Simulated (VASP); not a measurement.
# ScSi2 (P6/mmm) in VASP: single point with PBE

Aim: the single point of ScSi2 with PBE.

Program: VASP 6.6.1. These are calculated values, not measurements. Logs are shortened: lines on timing, memory, paths and dates and some standing lists are left out, and cuts for length are marked.

**1. The cell of the first run**

The structure is hexagonal, space group P6/mmm (No. 191). Conventional cell: a = 3.913 Å, b = 3.913 Å, c = 3.385 Å, α = 90.00°, β = 90.00°, γ = 120.00°. Within 3.7 Å of Sc (site symmetry 6/mmm) lie 12 Si at 2.82 Å and 2 Sc at 3.39 Å. Si (site symmetry -6m2) has 3 Si at 2.26 Å and 6 Sc at 2.82 Å within 3.0 Å.

**2. Single point, PBE**

Input file INCAR:

```
SYSTEM = ScSi2
ALGO = Normal
EDIFF = 1E-6
ENCUT = 500
GGA = PE
GGA_COMPAT = .FALSE.
ISIF = 2
ISMEAR = 0
LASPH = .TRUE.
LCHARG = .TRUE.
LELF = .TRUE.
LREAL = .FALSE.
LVHAR = .TRUE.
LWAVE = .FALSE.
NBANDS = 16
NELM = 120
PREC = Accurate
SIGMA = 0.05
```

Input file KPOINTS:

```
k-points
0
G
  6 6 6
  0 0 0
```

Input file POSCAR:

```
ScSi2
1.0
    3.9133394356      0.0000000000      0.0000000000
   -1.9566697178      3.3890513648      0.0000000000
    0.0000000000      0.0000000000      3.3851514960
Sc Si
1 2
Direct
    0.0000000000      0.0000000000      0.0000000000
    0.3333333333      0.6666666667      0.5000000000
    0.6666666667      0.3333333333      0.5000000000
```

Potentials or basis: VASP PAW PBE potentials, release 64 (Sc_sv, Si).

Started as:

```console
> cat potpaw_PBE.64/Sc_sv/POTCAR potpaw_PBE.64/Si/POTCAR > POTCAR
> mpirun -np 1 vasp_std > vasp.out
```

OUTCAR:

```text
SYSTEM = ScSi2
   EDIFF = 1E-6
   ENCUT = 500
   GGA = PE
   ISIF = 2
   ISMEAR = 0
   LASPH = .TRUE.
   LREAL = .FALSE.
   NELM = 120
   PREC = Accurate

 ion  position               nearest neighbor table
   1  0.000  0.000  0.000-   2 2.82   3 2.82   2 2.82   3 2.82   2 2.82   2 2.82   3 2.82   3 2.82
                             3 2.82   3 2.82   2 2.82   2 2.82
   2  0.333  0.667  0.500-   3 2.26   3 2.26   3 2.26   1 2.82   1 2.82   1 2.82   1 2.82   1 2.82
                             1 2.82
   3  0.667  0.333  0.500-   2 2.26   2 2.26   2 2.26   1 2.82   1 2.82   1 2.82   1 2.82   1 2.82
                             1 2.82

  LATTYP: Found a hexagonal cell.
 ALAT       =     3.9133394356
 C/A-ratio  =     0.8650288460

  Lattice vectors:

 A1 = (   3.9133394356,   0.0000000000,   0.0000000000)
 A2 = (  -1.9566697178,   3.3890513648,   0.0000000000)
 A3 = (   0.0000000000,   0.0000000000,   3.3851514960)

Analysis of symmetry for initial positions (statically):
=====================================================================
 Subroutine PRICEL returns:
 Original cell was already a primitive cell.

 Routine SETGRP: Setting up the symmetry group for a
 hexagonal supercell.

 Subroutine GETGRP returns: Found 24 space group operations
 (whereof 24 operations were pure point group operations)
 out of a pool of 24 trial point group operations.

The static configuration has the point symmetry D_6h.

Analysis of symmetry for dynamics (positions and initial velocities):
=====================================================================
 Subroutine PRICEL returns:
 Original cell was already a primitive cell.

 Routine SETGRP: Setting up the symmetry group for a
 hexagonal supercell.

 Subroutine GETGRP returns: Found 24 space group operations
 (whereof 24 operations were pure point group operations)
 out of a pool of 24 trial point group operations.

The dynamic configuration has the point symmetry D_6h.

 Subroutine INISYM returns: Found 24 space group operations
 (whereof 24 operations are pure point group operations),
 and found     1 'primitive' translations

----------------------------------------------------------------------------------------

                                     Primitive cell

  volume of cell :      44.8956

  direct lattice vectors                    reciprocal lattice vectors
     3.913339436  0.000000000  0.000000000     0.255536228  0.147533910  0.000000000
    -1.956669718  3.389051365  0.000000000     0.000000000  0.295067821  0.000000000
     0.000000000  0.000000000  3.385151496     0.000000000  0.000000000  0.295407754

  length of vectors
     3.913339436  3.913339436  3.385151496     0.295067821  0.295067821  0.295407754

  position of ions in fractional coordinates (direct lattice)
     0.000000000  0.000000000  0.000000000
     0.333333333  0.666666667  0.500000000
     0.666666667  0.333333333  0.500000000

  ion indices of the primitive-cell ions
   primitive index   ion index
                 1           1
                 2           2
                 3           3

----------------------------------------------------------------------------------------

 KPOINTS: k-points

Automatic generation of k-mesh.
 Grid dimensions read from file:
 generate k-points for:    6    6    6

 Generating k-lattice:

  Cartesian coordinates                     Fractional coordinates (reciprocal lattice)
     0.042589371  0.024588985  0.000000000     0.166666667  0.000000000  0.000000000
     0.000000000  0.049177970  0.000000000     0.000000000  0.166666667  0.000000000
     0.000000000  0.000000000  0.049234626     0.000000000  0.000000000  0.166666667

  Length of vectors
     0.049177970  0.049177970  0.049234626

  Shift w.r.t. Gamma in fractional coordinates (k-lattice)
     0.000000000  0.000000000  0.000000000

 Subroutine IBZKPT returns following result:
 ===========================================

 Found     28 irreducible k-points:

 Following reciprocal coordinates:
            Coordinates               Weight
  0.000000  0.000000  0.000000      1.000000
  0.166667  0.000000  0.000000      6.000000
  0.333333  0.000000  0.000000      6.000000
  0.500000  0.000000  0.000000      3.000000
  0.166667  0.166667  0.000000      6.000000
  0.333333  0.166667  0.000000     12.000000
[... 16 lines left out ...]
  0.166667  0.000000  0.500000      6.000000
  0.333333  0.000000  0.500000      6.000000
 [... further k-points ...]
   k-points           NKPTS =     28   k-points in BZ     NKDIM =     28   number of bands    NBANDS=     16
   number of dos      NEDOS =    301   number of ions     NIONS =      3
   total plane-waves  NPLWV =  25200
   dimension x,y,z NGX =    30 NGY =   30 NGZ =   28
   dimension x,y,z NGXF=    60 NGYF=   60 NGZF=   56
   ions per type =               1   2
   NGX,Y,Z   is equivalent  to a cutoff of  12.74, 12.74, 13.75 a.u.
   NGXF,Y,Z  is equivalent  to a cutoff of  25.49, 25.49, 27.50 a.u.
 SYSTEM =  ScSi2
   PREC   = accura    normal or accurate (medium, high low for compatibility)
   ISTART =      0    job   : 0-new  1-cont  2-samecut
   ICHARG =      2    charge: 1-file 2-atom 10-const
   ISPIN  =      1    spin polarized calculation?
   LNONCOLLINEAR =      F non collinear calculations
   LSORBIT =      F    spin-orbit coupling
   LASPH  =      T    aspherical Exc in radial PAW
   ENCUT  =  500.0 eV  36.75 Ry    6.06 a.u.   7.13  7.13  6.17*2*pi/ulx,y,z
   NELM   =    120;   NELMIN=  2; NELMDL= -5     # of ELM steps
   EDIFF  = 0.1E-05   stopping-criterion for ELM
   LREAL  =      F    real-space projection
   EDIFFG = 0.1E-04   stopping-criterion for IOM
   NSW    =      0    number of steps for IOM
   IBRION =     -1    ionic relax: 0-MD 1-quasi-New 2-CG
   NFREE  =      0    steps in history (QN), initial steepest desc. (CG)
   ISIF   =      2    stress and relaxation
   ISYM   =      2    0-nonsym 1-usesym 2-fastsym
   POTIM  = 0.5000    time-step for ionic-motion
   TEBEG  =    0.0;   TEEND  =   0.0 temperature during run
   PSTRESS=    0.0 pullay stress
   NELECT =      19.0000    total number of electrons
   NUPDOWN=      -1.0000    fix difference up-down
   EMIN   =  10.00;   EMAX   =-10.00  energy-range for DOS
   EFERMI =   0.00;   METHOD = LEGACY
   ISMEAR =     0;   SIGMA  =   0.05  broadening in eV -4-tet -1-fermi 0-gaus
   EFERMI_NEDOS =   21; number of points for ismear=-14 and -15
   IALGO  =     38    algorithm
   IMIX   =      4    mixing-type and parameters
     AMIX     =   0.40;   BMIX     =  1.00
     AMIX_MAG =   1.60;   BMIX_MAG =  1.00
  volume/ion in A,a.u.               =      14.97       100.99
  Fermi-wavevector in a.u.,A,eV,Ry     =   1.229112  2.322685 20.554541  1.510716
  Thomas-Fermi vector in A             =   2.364012
   LORBIT       =      0    0 simple, 1 ext, 2 COOP (PROOUT), +10 PAW based schemes
   GGA     = PE    functional components
   LHFCALC =     F    Hartree Fock is set to
   AEXX    =    0.0000 exact exchange contribution
   IVDW    =     0    specifies the selected vdW correction
   LEPSILON=     F    determine dielectric tensor
   LRPA    =     F    only Hartree local field effects (RPA)
 non-spin polarized calculation
 Gauss-broadening in eV      SIGMA  =   0.05
  energy-cutoff  :      500.00
  volume of cell :       44.90
 maximum number of plane-waves:      1171
 NGX is ok and might be reduce to    30

 number of electron      19.0000003 magnetization

 Free energy of the ion-electron system (eV)
  ---------------------------------------------------
  ext. energy  EPLUGINS =         0.00000000
  ---------------------------------------------------
  free energy    TOTEN  =       -17.96368982 eV

  energy without entropy =      -17.96192782  energy(sigma->0) =      -17.96280882

 E-fermi :   9.2816     XC(G=0): -11.3057

 val. band max:        9.2562781249   @ k =   0.1667   0.0000   0.0000
 cond. band min:       9.3139756491   @ k =   0.1667   0.1667   0.0000
 fundamental gap:      0.0576975243
 Fermi energy:         9.2815785194

 k-point     1 :       0.0000    0.0000    0.0000
  band No.  band energies     occupation
      1     -40.1184      2.00000
      2     -18.8271      2.00000
      3     -18.8271      2.00000
      4     -18.7265      2.00000
      5      -4.1305      2.00000
      6       5.0411      2.00000
[... 8 lines left out ...]
     15      12.8475      0.00000
     16      12.8475      0.00000

 k-point     2 :       0.1667    0.0000    0.0000
  band No.  band energies     occupation
      1     -40.1172      2.00000
      2     -18.8479      2.00000
      3     -18.8317      2.00000
      4     -18.7242      2.00000
      5      -3.7700      2.00000
      6       3.3913      2.00000
[... 8 lines left out ...]
     15      12.9928      0.00000
     16      13.4112      0.00000

 k-point     3 :       0.3333    0.0000    0.0000
  band No.  band energies     occupation
      1     -40.1147      2.00000
      2     -18.8890      2.00000
      3     -18.8409      2.00000
      4     -18.7196      2.00000
      5      -2.7480      2.00000
      6       1.1085      2.00000
[... 8 lines left out ...]
     15      13.7108      0.00000
     16      14.2848      0.00000

 k-point     4 :       0.5000    0.0000    0.0000
  band No.  band energies     occupation
      1     -40.1134      2.00000
      2     -18.9094      2.00000
      3     -18.8455      2.00000
      4     -18.7172      2.00000
      5      -1.5793      2.00000
      6      -0.4924      2.00000
[... 8 lines left out ...]
     15      13.0088      0.00000
     16      15.1417      0.00000
[... 324 lines left out ...]
 k-point    22 :       0.0000    0.0000    0.5000
  band No.  band energies     occupation
      1     -40.1030      2.00000
      2     -18.9316      2.00000
      3     -18.8042      2.00000
      4     -18.8042      2.00000
      5      -2.4994      2.00000
      6       2.0226      2.00000
[... 8 lines left out ...]
     15      12.7405      0.00000
     16      16.2342      0.00000

 k-point    23 :       0.1667    0.0000    0.5000
  band No.  band energies     occupation
      1     -40.1019      2.00000
      2     -18.9254      2.00000
      3     -18.8214      2.00000
      4     -18.8083      2.00000
      5      -2.2686      2.00000
      6       2.4038      2.00000
[... 8 lines left out ...]
     15      13.0433      0.00000
     16      14.7708      0.00000

 k-point    24 :       0.3333    0.0000    0.5000
  band No.  band energies     occupation
      1     -40.0997      2.00000
      2     -18.9131      2.00000
      3     -18.8556      2.00000
      4     -18.8165      2.00000
      5      -1.6115      2.00000
      6       2.3303      2.00000
[... 8 lines left out ...]
     15      13.4225      0.00000
     16      13.9118      0.00000

 [... further k-points ...]

------------------------ aborting loop because EDIFF is reached ----------------------------------------

  FORCE on cell =-STRESS in cart. coord.  units (eV):
  Direction    XX          YY          ZZ          XY          YZ          ZX
  --------------------------------------------------------------------------------------
  -------------------------------------------------------------------------------------
  Total        4.0903603      4.0903603      3.5222413      0.0000000      0.0000000      0.0000000
  in kB      145.9715992    145.9715992    125.6972893      0.0000000      0.0000000      0.0000000
  external PRESSURE =     139.2134959 kB  Pullay stress =       0.0000000 kB

 VOLUME and BASIS-vectors are now :
 -----------------------------------------------------------------------------
  energy-cutoff  :      500.00
  volume of cell :       44.90
      direct lattice vectors                 reciprocal lattice vectors
     3.913339436  0.000000000  0.000000000     0.255536228  0.147533910  0.000000000
    -1.956669718  3.389051365  0.000000000     0.000000000  0.295067821  0.000000000
     0.000000000  0.000000000  3.385151496     0.000000000  0.000000000  0.295407754

 POSITION                                       TOTAL-FORCE (eV/Angst)
 -----------------------------------------------------------------------------------
      0.00000      0.00000      0.00000         0.000000      0.000000      0.000000
     -0.00000      2.25937      1.69258         0.000000      0.000000     -0.000000
      1.95667      1.12968      1.69258        -0.000000      0.000000      0.000000
 -----------------------------------------------------------------------------------
    total drift:                                0.000000     -0.000000      0.000000

  FREE ENERGIE OF THE ION-ELECTRON SYSTEM (eV)
  ---------------------------------------------------
  free  energy   TOTEN  =       -17.9636898166 eV

  energy  without entropy=      -17.9619278191  energy(sigma->0) =      -17.96280882
```

Run time: 22 s. Hardware: 1 thread of Intel Xeon (Emerald Rapids), shared host; peak memory 0.17 GiB.

What came out:

```
Free energy            : -17.9637 eV
Pressure               : 13.9 GPa
Band gap on the k mesh : zero (an odd number of electrons rules out a gap without spin polarisation)
```

Stress tensor (GPa, compression positive):
```
14.60  0.00  0.00
 0.00 14.60  0.00
 0.00  0.00 12.57
```

Levels at points of the mesh, in eV from the Fermi level:
| k point | band 6 | band 7 | band 8 | band 9 | band 10 | band 11 | band 12 | band 13 | band 14 | band 15 |
| --- | --- | --- | --- | --- | --- | --- | --- | --- | --- | --- |
| (0.00, 0.00, 0.00) | -4.24 | -4.24 | -1.53 | -1.27 | -1.21 | 0.46 | 0.46 | 1.94 | 1.94 | 3.57 |
| (0.50, 0.00, 0.00) | -9.77 | -4.74 | -3.22 | -1.55 | 1.36 | 1.61 | 1.93 | 2.22 | 3.58 | 3.73 |
| (0.00, 0.00, 0.50) | -7.26 | -2.65 | -2.65 | -1.84 | -1.84 | -0.08 | -0.08 | 1.19 | 2.26 | 3.46 |
| (0.50, 0.00, 0.50) | -8.12 | -5.01 | -4.63 | -4.17 | -0.30 | 2.25 | 2.45 | 3.15 | 3.26 | 3.62 |

Caveat: the cell stands under pressure; an odd number of electrons without spin polarisation forces a metal; a magnetic or distorted state may lie lower.

The gap in the log of VASP goes by the Fermi energy; the results here count the filled bands.